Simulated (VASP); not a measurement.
Si (a cell with a defect): single point with LDA

Si (a cell with a defect):

```
Si
1.0
     0.00000    5.43000    5.43000
     5.43000    0.00000    5.43000
     5.43000    5.43000    0.00000
Si
17
Direct
  0.99997 0.00002 0.99997
  0.12469 0.12454 0.12464
  0.00339 0.00277 0.49681
  0.12464 0.12439 0.62609
  0.00320 0.49676 0.00301
  0.12455 0.62615 0.12445
  0.00311 0.49659 0.49663
  0.13095 0.62273 0.62291
  0.49683 0.00287 0.00330
  0.62608 0.12444 0.12459
  0.49684 0.00259 0.49680
  0.62340 0.12960 0.62333
  0.49674 0.49666 0.00292
  0.62310 0.62287 0.13057
  0.50021 0.49896 0.49986
  0.62293 0.62252 0.62278
  0.75021 0.74897 0.74987
```

```json
{
  "Program": "VASP 6.6.1",
  "Task": "single point",
  "Functional": "LDA",
  "Potentials or basis": "VASP PAW LDA potentials, release 64 (Si)",
  "Cutoff": "400 eV",
  "k mesh": "2 × 2 × 2",
  "Occupations": "gaussian, width 0.05 eV",
  "Spin": "no spin polarisation"
}
```

| Item | Value |
| --- | --- |
| Pressure | 1.7 GPa |
| Largest force | 0.038 eV/Å |
| Band gap on the k mesh | zero (bands 34 and 35 overlap by 0.24 eV) |

Forces on the atoms (eV/Å):
```
Si  -0.001  0.000 -0.001
Si  -0.020 -0.024 -0.021
Si   0.000 -0.002 -0.021
Si   0.021  0.021 -0.019
Si  -0.001 -0.015 -0.002
Si   0.019 -0.019  0.020
Si   0.016  0.003  0.002
Si  -0.008  0.003  0.003
Si  -0.024 -0.001  0.000
Si  -0.018  0.022  0.022
Si   0.003  0.016  0.003
Si   0.015 -0.017  0.015
Si   0.002  0.004  0.015
Si   0.006  0.007 -0.010
Si  -0.005  0.000 -0.004
Si   0.000  0.002  0.001
Si  -0.004  0.000 -0.003
```

Levels at points of the mesh, in eV from the Fermi level:
```csv
k point,band 30,band 31,band 32,band 33,band 34,band 35,band 36,band 37,band 38,band 39
"(0.00, 0.00, 0.00)",-1.68,-0.76,-0.76,-0.76,-0.22,-0.22,-0.22,0.06,0.06,0.41
"(0.50, 0.00, 0.00)",-1.51,-1.51,-1.36,-1.36,-0.34,0.54,0.54,0.88,0.88,1.27
"(0.00, 0.50, 0.00)",-1.51,-1.51,-1.36,-1.36,-0.35,0.54,0.54,0.88,0.89,1.27
"(0.00, 0.00, 0.50)",-1.51,-1.51,-1.36,-1.35,-0.34,0.54,0.54,0.88,0.88,1.27
"(0.50, 0.50, 0.50)",-1.51,-1.51,-1.36,-1.36,-0.34,0.54,0.55,0.88,0.88,1.27
"(0.50, 0.50, 0.00)",-1.95,-1.95,-1.81,-0.97,0.02,0.73,1.03,1.03,1.14,1.91
"(0.00, 0.50, 0.50)",-1.95,-1.95,-1.81,-0.97,0.02,0.73,1.03,1.03,1.14,1.91
"(0.50, 0.00, 0.50)",-1.95,-1.95,-1.81,-0.97,0.02,0.73,1.03,1.03,1.14,1.91
```

Wall time 110 s on 1 thread of Intel Xeon 8481C, on a shared host, peak memory 0.27 GiB.

Caveat: the k points lie up to 0.50 Å⁻¹ apart.
